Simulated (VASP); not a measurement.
Here is a VASP 6.6.1 calculation.

File POSCAR:

```
HBr
1.0
    3.3371903104      0.0000000000      0.0000000000
    0.0000000000      7.5944055448      0.0000000000
    0.2281851856      0.0000000000      7.6061728530
H Br
4 4
Direct
    0.0000000000      0.0000000000      0.0000000000
    0.0000000000      0.5000000000      0.5000000000
    0.5000000000      0.0000000000      0.5000000000
    0.5000000000      0.5000000000      0.0000000000
    0.5000000000      0.0000000000      0.0000000000
    0.5000000000      0.5000000000      0.5000000000
    0.0000000000      0.0000000000      0.5000000000
    0.0000000000      0.5000000000      0.0000000000
```

Contents of INCAR.step1:

```
PREC = Accurate
ENCUT = 520
ISMEAR = 0
SIGMA = 0.02
LREAL = F
LASPH = T
NELM = 80
NBANDS = 26
GGA = PE
ALGO = Normal
EDIFF = 1E-4
LWAVE = T
LCHARG = F
```

The input INCAR.step2:

```
PREC = Accurate
ENCUT = 520
EDIFF = 1E-6
ISMEAR = 0
SIGMA = 0.02
LREAL = F
LASPH = T
NELM = 80
ALGO = Normal
ISIF = 2
LWAVE = F
LCHARG = T
METAGGA = R2SCAN
LMIXTAU = T
LELF = T
LVHAR = T
NBANDS = 26
ISTART = 1
```

The input KPOINTS:

```
regular mesh
0
Gamma
  8 4 4
```

Potentials or basis: VASP PAW PBE potentials, release 64 (H, Br).

Run with:

```bash
$ cat potpaw_PBE.64/H/POTCAR potpaw_PBE.64/Br/POTCAR > POTCAR
$ cp INCAR.step1 INCAR
$ mpirun -np 1 vasp_std > vasp.out
$ cp INCAR.step2 INCAR
$ mpirun -np 1 vasp_std > vasp.out
```

(1) Estimate the band gap on the k mesh.

(2) What does it give for the pressure?

Answers

(1) 1.70 eV.

(2) 0.0 GPa.

Caveat: the cell differs from its parent crystal (shear of c along a, cell held: +3.0 %); the PAW data sets were made with another functional, which shifts forces and pressure a little.

Timing: the r2SCAN single point behind this (8 atoms in its input) took 8.4 min (wall time) on one MPI rank of Intel Xeon 6975P-C (Granite Rapids). The host was shared, so the time is rough.
